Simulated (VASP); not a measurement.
Wanted: the native input for a VASP 6.6.1 run.

- Task: single point
- Functional: PBEsol
- Potentials or basis: VASP PAW PBE potentials, release 64 (In_d, Sb, As)
- Cutoff: 520 eV
- k mesh: 4 × 4 × 4
- Occupations: fermi-dirac, width 0.05 eV
- Spin: no spin polarisation
- Dipole correction: no
- Further INCAR settings: ALGO = Normal; EDIFF = 1e-06; NBANDS = 42

The structure of In3SbAs4 lies in POSCAR:

```
In3SbAs4
1.0
    6.3510293367     -0.0000760862      0.0020571710
   -0.0000691935      6.3514441796      0.0003906297
    0.0020833596      0.0003952014      6.3517321184
In Sb As
3 1 4
Direct
    0.0024786586      0.0020189907      0.5014844448
    0.0021222068      0.5019220069      0.0015394979
    0.5023022939      0.0015518013      0.0014640868
    0.0023052611      0.0019462724      0.0014790736
    0.2558467337      0.2554376747      0.2547617186
    0.2558269959      0.7483285321      0.7479145838
    0.7488015061      0.2553853712      0.7480768209
    0.7487816226      0.7484502924      0.2552515496
```

The input as run:

INCAR

```
PREC     = Accurate       # precision mode
ENCUT    = 520            # plane-wave cutoff, eV
EDIFF    = 1E-6           # SCF threshold, eV
ISMEAR   = -1             # smearing method
SIGMA    = 0.05           # smearing width, eV
LREAL    = False          # projectors in reciprocal space
LASPH    = True           # aspherical terms in the spheres
NELM     = 60             # most SCF steps
ALGO     = Normal         # electronic algorithm
ISIF     = 2              # what is computed and relaxed
LWAVE    = False          # write WAVECAR
LCHARG   = False          # write CHGCAR
GGA      = PS             # functional
NBANDS   = 42             # bands
```

KPOINTS

```
regular mesh
0
Gamma
  4 4 4
```

Potentials or basis: VASP PAW PBE potentials, release 64 (In_d, Sb, As).

The run is started by

```sh
$ cat potpaw_PBE.64/In_d/POTCAR potpaw_PBE.64/Sb/POTCAR potpaw_PBE.64/As/POTCAR > POTCAR
$ mpirun -np 1 vasp_std > vasp.out
```

Results of the run:

| Item | Value |
| --- | --- |
| Pressure | 0.1 GPa |
| Largest force | 0.027 eV/Å |
| Band gap on the k mesh | zero (bands 32 and 33 overlap by 0.17 eV) |

Caveat: semilocal functionals underestimate gaps, and a narrow one can read as zero; the PAW data sets were made with another functional, which shifts forces and pressure a little; spin-orbit coupling is left out, which moves the levels of the heavy elements.

Run time: 6.6 min on 1 thread of Intel(R) Xeon(R) Platinum 8259CL CPU @ 2.50GHz (Skylake/Cascade Lake), on a shared host, peak memory 0.53 GiB.
